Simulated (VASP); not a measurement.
CdF2: relaxation of cell and atoms with PBEsol

Crystal: CdF2.

```
CELL_PARAMETERS angstrom
0.00000 2.69400 2.69400
2.69400 0.00000 2.69400
2.69400 2.69400 0.00000
ATOMIC_POSITIONS crystal
Cd 0.00000 0.00000 0.00000
F 0.75000 0.75000 0.75000
F 0.25000 0.25000 0.25000
```

```json
{"Program": "VASP 6.6.1", "Task": "relaxation of cell and atoms", "Functional": "PBEsol", "Potentials or basis": "VASP PAW PBE potentials, release 64 (Cd, F)", "Cutoff": "600 eV", "k mesh": "9 × 9 × 9", "Occupations": "fermi-dirac, width 0.05 eV", "Spin": "no spin polarisation", "Target pressure": "10 GPa", "Dipole correction": "no", "Further INCAR settings": "ALGO = Normal; EDIFF = 1e-07; IBRION = 2; EDIFFG = -0.02; NSW = 80; ISIF = 3"}
```

```json
{
  "Relaxed volume": "12.12 Å³/atom",
  "Relaxed cell": "a = 3.719 Å, b = 3.719 Å, c = 3.719 Å, α = 60.00°, β = 60.00°, γ = 60.00°",
  "Space group after relaxing (to 0.1 Å)": "Fm-3m (No. 225)",
  "Energy change on relaxing (the run minimises the enthalpy)": "+27.5 meV/atom",
  "Ionic steps": "3",
  "Pressure after relaxing": "10.0 GPa",
  "Band gap on the k mesh": "3.18 eV (least direct gap 3.54 eV)"
}
```

The path:
```csv
step,energy change (eV),largest force (eV/Å),pressure (GPa),volume (Å³)
1,0.0000,0.0000,0.37,39.10
2,0.2122,0.0000,17.42,34.84
3,0.0824,0.0000,9.97,36.37
```

Final structure:
```
Cd F
1.0
     0.00000    2.62973    2.62973
     2.62973    0.00000    2.62973
     2.62973    2.62973    0.00000
Cd F
1 2
Direct
  0.00000 0.00000 0.00000
  0.75000 0.75000 0.75000
  0.25000 0.25000 0.25000
```

Levels at points of the mesh, in eV from the valence-band top:
```tsv
k point	band 11	band 12	band 13	band 14	band 15	band 16
(0.00, 0.00, 0.00)	-0.36	-0.36	-0.36	3.18	12.85	12.85
```

Wall time 66 s on 1 thread of Intel(R) Xeon(R) Platinum 8488C (Sapphire Rapids), with other jobs on the host, peak memory 0.18 GiB.

Caveat: the cell is relaxed towards a set pressure, so the run minimises the enthalpy, not the energy; the PAW data sets were made with another functional, which shifts forces and pressure a little; an odd mesh through Γ misses points on the zone boundary, where band edges can lie. A hybrid or GW would open this gap; PBEsol tends to underestimate it.
